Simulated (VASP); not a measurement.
# Al16HNO23 (a cell with a defect) in VASP: further runs, part 2 of 2

VASP 6.6.1. The steps go on from the part before.

### Step 3. Single point, PBE, collinear spin

The input, INCAR:

```
SYSTEM = Al16HNO23
PREC = Accurate
ENCUT = 520
EDIFF = 1E-7
ISMEAR = 0
SIGMA = 0.01
LREAL = Auto
LASPH = .TRUE.
NELM = 150
ALGO = Normal
ISIF = 2
LWAVE = .FALSE.
LCHARG = .FALSE.
ISPIN = 2
MAGMOM = 0 0 0 0 0 0 0 0 0 0 0 0 0 0 0 0 0.01 0.01 0 0 0.05 0 0 0.04 0.02 0.09 0 0.01 0 0 0.01 0.04 0 0.02 0.09 0 0.01 0.01 0.02 0.15 0
LORBIT = 11
NUPDOWN = 1.0
GGA = PE
NBANDS = 126
NELECT = 191.0
```

The input, KPOINTS:

```
Automatic mesh
0
Gamma
  1 1 1
  0.25 0.25 0.25
```

The input, POSCAR:

```
Al16HNO23
1.0
    2.4039417622      1.3879164235      4.3742070937
   -4.8078835245      2.7758328471      8.7484141875
    0.0000000000     -5.5516656942      8.7484141875
Al O N H
16 23 1 1
Direct
    0.6440188837      0.3290611751      0.3224995626
    0.8625910325      0.4323439506      0.4128420168
    0.1519895980      0.0766490793      0.0753691958
    0.3497255394      0.1791481782      0.1795605085
    0.6595920262      0.3224530292      0.8388505829
    0.8581210139      0.4305380324      0.9301997229
    0.1445518758      0.0781503905      0.5746988827
    0.3503133644      0.1769218095      0.6760367387
    0.6461420598      0.8277757128      0.3234471920
    0.8490287183      0.9333213627      0.4243464832
    0.1503229461      0.5802428091      0.0715314771
    0.3521873914      0.6822147412      0.1739760244
    0.6466849072      0.8304083538      0.8246463107
    0.8514904214      0.9307429432      0.9271730788
    0.1320097432      0.5863271614      0.5645014536
    0.3439932494      0.6839427445      0.6804297683
    0.4410612125      0.0319770925      0.3769664712
    0.9435135142      0.1292346085      0.2800280639
    0.0564754451      0.3806402330      0.2201439025
    0.7521063068      0.2259540624      0.0324135953
    0.2483905206      0.2815795730      0.4713474902
    0.5555859664      0.4775780643      0.1248112322
    0.4435173718      0.0337168169      0.8748285412
    0.9461720751      0.1285629868      0.7799968384
    0.0638578082      0.3786383216      0.7219956098
    0.7464449479      0.2259094531      0.5282081928
    0.2536812235      0.2815308158      0.9754249788
    0.4407702303      0.5327862353      0.3728234958
    0.9431352145      0.6308332913      0.2757167336
    0.0543957529      0.8790913376      0.2237722858
    0.7521342836      0.7266338501      0.0259613766
    0.2496363717      0.7784901813      0.4737258098
    0.5558945187      0.9761051743      0.1258416554
    0.4513567456      0.5338225195      0.8744628235
    0.9584816163      0.6256704945      0.7748066105
    0.0523139329      0.8810370395      0.7224257856
    0.7391254187      0.7256962858      0.5284398390
    0.2526210255      0.7828531716      0.9704601783
    0.5569424986      0.9745116963      0.6253681304
    0.5697541279      0.4543661164      0.6331264238
    0.4458729711      0.3744554578      0.6879812827
```

Potentials or basis: VASP PAW PBE potentials, release 64 (Al, O, N, H).

Run with:

```console
$ cat potpaw_PBE.64/Al/POTCAR potpaw_PBE.64/O/POTCAR potpaw_PBE.64/N/POTCAR potpaw_PBE.64/H/POTCAR > POTCAR
$ mpirun -np 1 vasp_std > vasp.out
```

It took 2.9 min on 1 thread of Intel Xeon 6975P-C (Granite Rapids), shared host; peak memory 0.77 GiB.

The run converged. Its results:

```
Free energy                                           : -308.3401 eV
Largest force                                         : 0.045 eV/Å
Net moment                                            : 1.00 μB per cell
Site moments                                          : Al -0.00, +0.00 (each value once); O +0.01, +0.00, +0.05, +0.04, +0.02, +0.08 (each value once); N +0.36; H -0.00 μB
Valence electrons inside the program's atomic spheres : Al 0.69, 0.71, 0.72, 0.68, 0.70 (each value once); O 5.17, 5.18, 5.15, 5.16, 5.14 (each value once); N 3.84; H 0.72
```

Forces in eV/Å, atoms in the order of the input:
```
Al   0.016 -0.001 -0.007
Al  -0.003 -0.019  0.021
Al   0.007 -0.002 -0.003
Al  -0.001 -0.017  0.005
Al  -0.012  0.020 -0.014
Al  -0.026  0.002  0.006
Al   0.011 -0.002 -0.015
Al   0.010  0.007  0.002
Al  -0.004 -0.004 -0.010
Al  -0.008 -0.001  0.014
Al  -0.001  0.013 -0.010
Al  -0.011  0.025  0.002
Al   0.003  0.008 -0.006
Al   0.017 -0.001 -0.003
Al  -0.018  0.001  0.003
Al   0.001  0.001  0.000
O   -0.003  0.006 -0.003
O   -0.007 -0.005 -0.005
O    0.006  0.006  0.001
O    0.009  0.000  0.002
O   -0.006  0.001 -0.003
O    0.001 -0.006  0.001
O   -0.013 -0.005  0.005
O   -0.006 -0.008  0.011
O    0.003  0.002 -0.004
O   -0.001  0.000 -0.004
O    0.006  0.006 -0.003
O    0.004 -0.016  0.008
O   -0.001 -0.008  0.004
O    0.006  0.011 -0.001
O   -0.004 -0.011  0.002
O    0.006  0.007  0.005
O    0.008 -0.003  0.000
O    0.010 -0.007  0.004
O    0.006 -0.007 -0.009
O   -0.005  0.004  0.008
O    0.000  0.011 -0.006
O    0.000 -0.002  0.005
O   -0.007  0.002  0.001
N   -0.009  0.033  0.012
H    0.013 -0.041 -0.014
```

Caveat: the k points lie up to 1.22 Å⁻¹ apart, too coarse for converged energies, forces and pressures; the cell carries a net charge on a neutralising background, which shifts energy and pressure; the total moment is fixed, so each spin has its own Fermi level and the state may be an excited one.

### Step 4. Single point, r2SCAN, collinear spin

The input, POSCAR:

```
Al16HNO23
1.0
    2.4039417622      1.3879164235      4.3742070937
   -4.8078835245      2.7758328471      8.7484141875
    0.0000000000     -5.5516656942      8.7484141875
Al O N H
16 23 1 1
Direct
    0.6456417374      0.3272973688      0.3246836263
    0.8589158757      0.4283820154      0.4235245709
    0.1497519869      0.0764981663      0.0745928437
    0.3500840214      0.1792630112      0.1778443874
    0.6610574025      0.3249104229      0.8311899607
    0.8526069759      0.4318688680      0.9293346974
    0.1446847322      0.0750519748      0.5751705458
    0.3518906939      0.1764641135      0.6749911310
    0.6420822822      0.8265273013      0.3253568882
    0.8463858442      0.9319913075      0.4251386642
    0.1453446545      0.5780660585      0.0747236152
    0.3496061537      0.6804198935      0.1763299908
    0.6448234588      0.8279759649      0.8249531794
    0.8517934727      0.9291335148      0.9268377759
    0.1391363987      0.5849626112      0.5674838686
    0.3458253673      0.6737623487      0.6809714205
    0.4415737782      0.0306097794      0.3758139608
    0.9424663670      0.1287762368      0.2780050826
    0.0550555903      0.3784804951      0.2229423708
    0.7515169782      0.2252233108      0.0304670142
    0.2536171353      0.2779947051      0.4716855491
    0.5539176645      0.4758326515      0.1267082127
    0.4438117103      0.0317111636      0.8748984725
    0.9462052710      0.1264086706      0.7803824999
    0.0596975738      0.3780403373      0.7226070720
    0.7501971437      0.2224745298      0.5273505387
    0.2525048966      0.2815400654      0.9739637365
    0.4397603373      0.5314276110      0.3736658448
    0.9416683816      0.6288788789      0.2775029024
    0.0522859147      0.8787642491      0.2229374045
    0.7478576362      0.7258721330      0.0287143987
    0.2410635673      0.7833183896      0.4715692804
    0.5543505157      0.9754229346      0.1256556679
    0.4448008191      0.5311377249      0.8786902585
    0.9358780907      0.6304452760      0.7796311251
    0.0546217760      0.8766331463      0.7234507198
    0.7404079796      0.7242999377      0.5286426398
    0.2479823261      0.7814967905      0.9733846438
    0.5538472254      0.9735629873      0.6259075678
    0.5567557747      0.4662123045      0.6291363903
    0.4496386103      0.3782927543      0.6877722198
```

The input, INCAR.step1:

```
PREC = Accurate
ENCUT = 520
ISMEAR = -1
SIGMA = 0.01
LREAL = Auto
LASPH = T
NELM = 150
ISPIN = 2
MAGMOM = 0.01 0.01 0.01 0.01 0.01 0.01 0.01 0.01 0.01 0.01 0.01 0.01 0.01 0.01 0.01 0.01 0.02 0.02 0.02 0.02 0.01 0.02 0.02 0.02 0.02 0.02 0.02 0.01 0.02 0.02 0.02 0.02 0.02 0.02 0.01 0.02 0.02 0.01 0.02 0.01 0
NUPDOWN = 1.0
NBANDS = 126
NELECT = 193.0
GGA = PE
ALGO = Normal
EDIFF = 1E-4
LWAVE = T
LCHARG = F
```

The input, INCAR.step2:

```
PREC = Accurate
ENCUT = 520
EDIFF = 1E-7
ISMEAR = -1
SIGMA = 0.01
LREAL = Auto
LASPH = T
NELM = 150
ALGO = Normal
ISIF = 2
LWAVE = F
LCHARG = T
ISPIN = 2
MAGMOM = 0.01 0.01 0.01 0.01 0.01 0.01 0.01 0.01 0.01 0.01 0.01 0.01 0.01 0.01 0.01 0.01 0.02 0.02 0.02 0.02 0.01 0.02 0.02 0.02 0.02 0.02 0.02 0.01 0.02 0.02 0.02 0.02 0.02 0.02 0.01 0.02 0.02 0.01 0.02 0.01 0
LORBIT = 11
NUPDOWN = 1.0
METAGGA = R2SCAN
LMIXTAU = T
LELF = T
LVHAR = T
NBANDS = 126
NELECT = 193.0
ISTART = 1
```

KPOINTS is that of step 3.

Run with:

```console
$ cat potpaw_PBE.64/Al/POTCAR potpaw_PBE.64/O/POTCAR potpaw_PBE.64/N/POTCAR potpaw_PBE.64/H/POTCAR > POTCAR
$ cp INCAR.step1 INCAR
$ mpirun -np 1 vasp_std > vasp.out
$ cp INCAR.step2 INCAR
$ mpirun -np 1 vasp_std > vasp.out
```

Wall time 8.5 min (1 thread of Intel Xeon 6975P-C (Granite Rapids), shared host); peak memory 0.89 GiB.

Results (log left out):

```
Free energy                                           : -374.4614 eV
Largest force                                         : 0.302 eV/Å
Net moment                                            : 1.00 μB per cell
Valence electrons inside the program's atomic spheres : Al 0.70, 0.72, 0.71 (each value once); O 5.22, 5.21 (each value once); N 4.01; H 0.74
```

Forces in eV/Å, atoms in the order of the input:
```
Al  -0.005 -0.003  0.042
Al   0.025  0.016 -0.048
Al  -0.011 -0.002  0.043
Al  -0.001  0.005 -0.040
Al   0.000  0.004  0.024
Al  -0.020 -0.011 -0.045
Al   0.003  0.009  0.030
Al   0.010 -0.005 -0.046
Al   0.000 -0.013  0.046
Al  -0.006  0.005 -0.039
Al   0.004  0.001  0.046
Al   0.012  0.001 -0.047
Al   0.010  0.000  0.033
Al   0.002  0.001 -0.038
Al   0.012 -0.009  0.037
Al  -0.012  0.010 -0.012
O    0.036  0.000  0.011
O    0.016  0.029  0.007
O   -0.020 -0.037  0.012
O   -0.019  0.048 -0.018
O    0.020 -0.028  0.003
O   -0.033  0.007  0.003
O    0.050 -0.009 -0.007
O    0.036  0.035  0.014
O   -0.057 -0.082 -0.052
O   -0.010  0.034 -0.010
O    0.010 -0.055  0.012
O    0.017  0.014 -0.018
O    0.026  0.041 -0.004
O   -0.011 -0.030  0.004
O   -0.019  0.035  0.000
O    0.007 -0.023 -0.034
O   -0.038 -0.008 -0.007
O    0.034 -0.027  0.006
O    0.019  0.014  0.025
O   -0.033 -0.037  0.000
O   -0.002  0.045  0.011
O    0.018 -0.027 -0.001
O   -0.050  0.005  0.012
N   -0.020 -0.153 -0.182
H    0.003  0.198  0.228
```

Caveat: the k points lie up to 1.22 Å⁻¹ apart, too coarse for converged energies, forces and pressures; the cell carries a net charge on a neutralising background, which shifts energy and pressure; the PAW data sets were made with another functional, which shifts forces and pressure a little; the total moment is fixed, so each spin has its own Fermi level and the state may be an excited one.
